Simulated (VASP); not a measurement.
## Cd3SO2: single point with PBE

The system is Cd3SO2.

```xyz
6
Lattice="3.8055 0.0000 0.0000 -1.9027 3.2956 0.0000 0.0000 0.0000 9.4315" Properties=species:S:1:pos:R:3 pbc="T T T"
Cd    0.0000    0.0000    2.3462
Cd    1.9027    1.0985    5.1704
Cd    0.0000    2.1971    8.9434
S     0.0000    2.1971    6.3678
O     0.0000    0.0000    9.5578
O     1.9027    1.0985    2.9825
```

The cell was generated, and may not be a known phase.

```yaml
Program: VASP 6.6.1
Task: single point
Functional: PBE
Potentials_or_basis: VASP PAW PBE potentials, release 64 (Cd, S, O)
Cutoff: 600 eV
k_mesh: 3 × 3 × 2
Occupations: gaussian, width 0.15 eV
Spin: no spin polarisation
```

```
Pressure               : 0.4 GPa
Largest force          : 0.084 eV/Å
Band gap on the k mesh : zero (filled and empty bands touch)
```

Forces on the atoms (eV/Å):
```
Cd   0.000  0.000  0.023
Cd   0.000  0.000  0.084
Cd   0.000  0.000 -0.022
S    0.000  0.000 -0.004
O    0.000  0.000 -0.023
O    0.000  0.000 -0.059
```

Stress tensor (GPa, compression positive):
```
0.29 0.00 0.00
0.00 0.29 0.00
0.00 0.00 0.59
```

Levels at points of the mesh, in eV from the Fermi level:
```tsv
k point	band 23	band 24	band 25	band 26	band 27	band 28	band 29	band 30	band 31	band 32
(0.00, 0.00, 0.00)	-1.07	-1.07	-0.91	-0.69	-0.07	-0.07	2.13	3.28	5.57	7.40
(0.00, 0.00, 0.50)	-1.41	-1.03	-1.03	-0.08	-0.08	0.50	1.08	3.83	6.06	6.65
```

Run time: 52 s on 1 thread of Intel(R) Xeon(R) Processor (Emerald Rapids), with other jobs on the host, peak memory 0.25 GiB.

Caveat: the k points lie up to 0.64 Å⁻¹ apart; semilocal functionals underestimate gaps, and a narrow one can read as zero.
